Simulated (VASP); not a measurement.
**CdSe2: density of states with PBE**

CdSe2:

```
Cd Se
1.0
     3.72118    0.00000    0.00000
     0.00000    3.72118    0.00000
     0.00000    0.00000    5.45019
Cd Se
1 2
Direct
  0.00000 0.00000 0.00000
  0.50000 0.50000 0.26899
  0.50000 0.50000 0.73101
```

```json
{
 "Program": "VASP 6.6.1",
 "Task": "density of states",
 "Functional": "PBE",
 "Potentials or basis": "VASP PAW PBE potentials, release 64 (Cd, Se)",
 "Cutoff": "520 eV",
 "k mesh": "12 × 12 × 10",
 "Occupations": "gaussian, width 0.1 eV",
 "Spin": "no spin polarisation",
 "Dipole correction": "no",
 "k mesh for the DOS": "18 × 18 × 15",
 "Occupations for the DOS": "tetrahedron",
 "Further INCAR settings": "ALGO = Normal; EDIFF = 1e-06"
}
```

```json
{
  "Valence electrons inside the program's atomic spheres": "Cd 10.18; Se 3.73"
}
```

Levels at points of the mesh, in eV from the Fermi level:
| k point | band 9 | band 10 | band 11 | band 12 | band 13 | band 14 | band 15 | band 16 |
| --- | --- | --- | --- | --- | --- | --- | --- | --- |
| (0.00, 0.00, 0.00) | -2.11 | -2.11 | 0.05 | 0.56 | 0.56 | 3.71 | 4.99 | 5.70 |
| (0.50, 0.00, 0.00) | -5.72 | -2.49 | -1.18 | 0.62 | 1.48 | 3.91 | 4.22 | 6.25 |
| (0.50, 0.50, 0.00) | -4.56 | -4.56 | -1.10 | -1.10 | -0.97 | 3.49 | 3.49 | 4.12 |

Run time: 2.8 min on 1 thread of AMD EPYC 9R45 96-Core Processor (Zen 5), with other jobs on the host, peak memory 0.58 GiB.
